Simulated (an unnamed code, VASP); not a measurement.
**Two plane-wave programs on SrO**

INCAR

```
SYSTEM = SrO
ALGO     = Normal         ! electronic algorithm
EDIFF    = 1E-6           ! SCF threshold, eV
ENCUT    = 600            ! plane-wave cutoff, eV
GGA      = CA             ! functional
GGA_COMPAT= .False.      
ISIF     = 2              ! what is computed and relaxed
ISMEAR   = 0              ! smearing method
LASPH    = .True.         ! aspherical terms in the spheres
LCHARG   = .False.        ! write CHGCAR
LREAL    = .False.        ! projectors in reciprocal space
LWAVE    = .False.        ! write WAVECAR
NBANDS   = 15             ! bands
NELM     = 120            ! most SCF steps
PREC     = Accurate       ! precision mode
SIGMA    = 0.02           ! smearing width, eV
```

Contents of KPOINTS:

```
k-points
0
Gamma
  8 8 8
  0 0 0
```

Contents of POSCAR:

```
SrO
1.0
    0.0000000000      2.5323402340      2.5323402340
    2.5323402340      0.0000000000      2.5323402340
    2.5323402340      2.5323402340      0.0000000000
Sr O
1 1
Direct
    0.0000000000      0.0000000000      0.0000000000
    0.5000000000      0.5000000000      0.5000000000
```

Input for the unnamed code:

```yaml
crystal:
  lattice:
    - [0.0, 2.532340234, 2.532340234]
    - [2.532340234, 0.0, 2.532340234]
    - [2.532340234, 2.532340234, 0.0]
  atoms:
    - { symbol: Sr, position: [0.0, 0.0, 0.0] }
    - { symbol: O, position: [0.5, 0.5, 0.5] }
basis:
  ecutwfc: 420
kpoints:
  mp_grid: { grid: [8, 8, 8] }
  band_path:
    path:
      - [[0.0, 0.0, 0.0], [0.5, 0.0, 0.5], [0.625, 0.25, 0.625]]
      - [[0.375, 0.375, 0.75], [0.0, 0.0, 0.0], [0.5, 0.5, 0.5], [0.5, 0.25, 0.75], [0.5, 0.0, 0.5]]
    npoints: 10
hamiltonian:
  xc: lda
  pseudopotentials: { kind: paw, paw: { folder: soft_1 } }
scf:
  occupations: { method: gaussian, width: 0.02 }
  n_extra_bands: 7
output:
  forces: true
  stress: true
  eigenvalues: true
```

Alike in both runs: task single point; functional LDA; k mesh 8 × 8 × 8; occupations gaussian, width 0.02 eV; no spin polarisation.

|  | VASP | unnamed code |
| --- | --- | --- |
| version | VASP 6.6.1 | unnamed code |
| potentials or method | VASP PAW LDA potentials, release 64 (Sr_sv, O) | scalar-relativistic, plane waves, PAW |
| plane-wave cutoff (eV) | 600 | 420 |
| valence electrons in the cell | 16 | 16 |

VASP gave:

* gap on the k mesh at the Fermi level (eV): 3.06
* least direct gap on the mesh (eV): 3.11
* pressure (GPa): 0.7

Q: Which values does the unnamed code return?

A: gap on the k mesh at the Fermi level (eV): 3.12; least direct gap on the mesh (eV): 3.16; pressure (GPa): 0.0.

The unnamed code warns that its potentials were made for another functional, while VASP's fit it. LDA's correlation is that of Perdew and Zunger in VASP and of Perdew and Wang (1992) in the unnamed code.

How long it took:

- unnamed code: 0.86 s of wall time on 2 threads of an AMD EPYC 7R13 (Zen 3), started by `dft run input.yaml --threads 2 --pin off --max-ram 32768MiB --backend cpu --events-out ev --progress --plain --runs-dir out`.

Each run was timed once on a shared host, so it is rough. A run may also have computed things that aren't shown. The unnamed code was a development build.
